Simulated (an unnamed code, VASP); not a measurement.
**SiSe4 in VASP and in the unnamed code**

```
CELL_PARAMETERS angstrom
4.60218 0.00000 0.00000
0.00000 4.60218 0.00000
0.00000 0.00000 7.20282
ATOMIC_POSITIONS crystal
Si 0.00000 0.00000 0.00000
Se 0.50000 0.50000 0.32101
Se 0.50000 0.50000 0.67899
Se 0.00000 0.00000 0.30009
Se 0.00000 0.00000 0.69991
```

Alike in both runs: task relaxation of cell and atoms; functional PBE; k mesh 4 × 4 × 4; occupations gaussian, width 0.1 eV; no spin polarisation.

|  | VASP | unnamed code |
| --- | --- | --- |
| version | VASP 6.6.1 | unnamed code |
| potentials or method | VASP PAW PBE potentials, release 64 (Si, Se), cutoff 600 eV | scalar-relativistic, plane waves, PAW |
| valence electrons in the cell | 28 | 68 |

|  | VASP | unnamed code | unnamed code less VASP |
| --- | --- | --- | --- |
| gap on the k mesh at the Fermi level, each at its own relaxed structure (eV) | none | none | - |
| relaxed volume (Å³/atom) | 35.25 | 34.56 | -0.692 |
| relaxed length of the cell vector where the two differ most in proportion (Å) | 10.476 | 10.364 | -0.1117 |

A gap of «none» marks a metal or a gap that the smearing closes. VASP's potentials hold 28 valence electrons a cell and the unnamed code's 68, so a difference there can come from the potentials and not from the codes.

Noted on VASP's run: the volume moved by over 15 %.

How long it took:

|  | VASP | unnamed code |
| --- | --- | --- |
| wall time | not given | 142 s |
| run on | 1 core | 1 thread |
| processor | AMD EPYC 9R45 (Zen 5) | Intel Xeon at 2.7 GHz |
| launch command | `mpirun -np 1 vasp_std > vasp.out` | `dft run input.yaml --threads 1 --pin off --max-ram 2560MiB --backend cpu --events-out ev --progress --plain --runs-dir out` |

Each time is that of a single run on a host shared with other jobs, which can slow it. The unnamed code's time covers its whole relaxation, of 18 steps. The unnamed code was a development build. These times show the scale of the cost.
